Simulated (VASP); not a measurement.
Na3LaO3:

```xyz
7
Lattice="4.8591 0.0000 0.0000 0.0000 4.8591 0.0000 0.0000 0.0000 4.8591" Properties=species:S:1:pos:R:3 pbc="T T T"
Na    0.0000    2.4295    2.4295
Na    2.4295    0.0000    2.4295
Na    2.4295    2.4295    0.0000
La    2.4295    2.4295    2.4295
O     2.4295    0.0000    0.0000
O     0.0000    2.4295    0.0000
O     0.0000    0.0000    2.4295
```

The cell was generated, and may not be a known phase.

- Program: VASP 6.6.1
- Task: relaxation of cell and atoms
- Functional: PBE
- Potentials or basis: VASP PAW PBE potentials, release 64 (Na_pv, La, O)
- Cutoff: 600 eV
- k mesh: 3 × 3 × 3
- Occupations: gaussian, width 0.15 eV
- Spin: no spin polarisation

At the start: pressure 5.2 GPa; volume 16.39 Å³/atom.

Q: Where does the relaxation end?

A: Over 3 steps the energy falls by 31.7 meV/atom and the volume is 18.90 Å³/atom (+15.3 %); space group Pm-3m (No. 221, to 0.1 Å) before and after.

Step by step:
| step | energy change (eV) | largest force (eV/Å) | pressure (GPa) | volume (Å³) |
| --- | --- | --- | --- | --- |
| 1 | 0.0000 | 0.0000 | 5.18 | 114.73 |
| 2 | -0.1894 | 0.0000 | 1.78 | 123.75 |
| 3 | -0.2220 | 0.0000 | -0.44 | 132.32 |

Final structure:
```yaml
crystal:
  lattice:
    - [5.09570, 0.00000, 0.00000]
    - [0.00000, 5.09570, 0.00000]
    - [0.00000, 0.00000, 5.09570]
  atoms:
    - { symbol: Na, position: [0.00000, 0.50000, 0.50000] }
    - { symbol: Na, position: [0.50000, 0.00000, 0.50000] }
    - { symbol: Na, position: [0.50000, 0.50000, 0.00000] }
    - { symbol: La, position: [0.50000, 0.50000, 0.50000] }
    - { symbol: O, position: [0.50000, 0.00000, 0.00000] }
    - { symbol: O, position: [0.00000, 0.50000, 0.00000] }
    - { symbol: O, position: [0.00000, 0.00000, 0.50000] }
```

Caveat: the k points lie up to 0.41 Å⁻¹ apart in the final cell; the volume moved by over 15 % at a fixed basis, so the end points are rough; the highest band is partly filled, so the run has too few bands.

Time and hardware: the PBE cell relaxation behind this (7 atoms in its input) took 9.1 min of wall time on one MPI rank of Intel Xeon (Emerald Rapids). Launch command: `mpirun -np 1 vasp_std > vasp.out`. The host was shared with other jobs, which can slow a run.
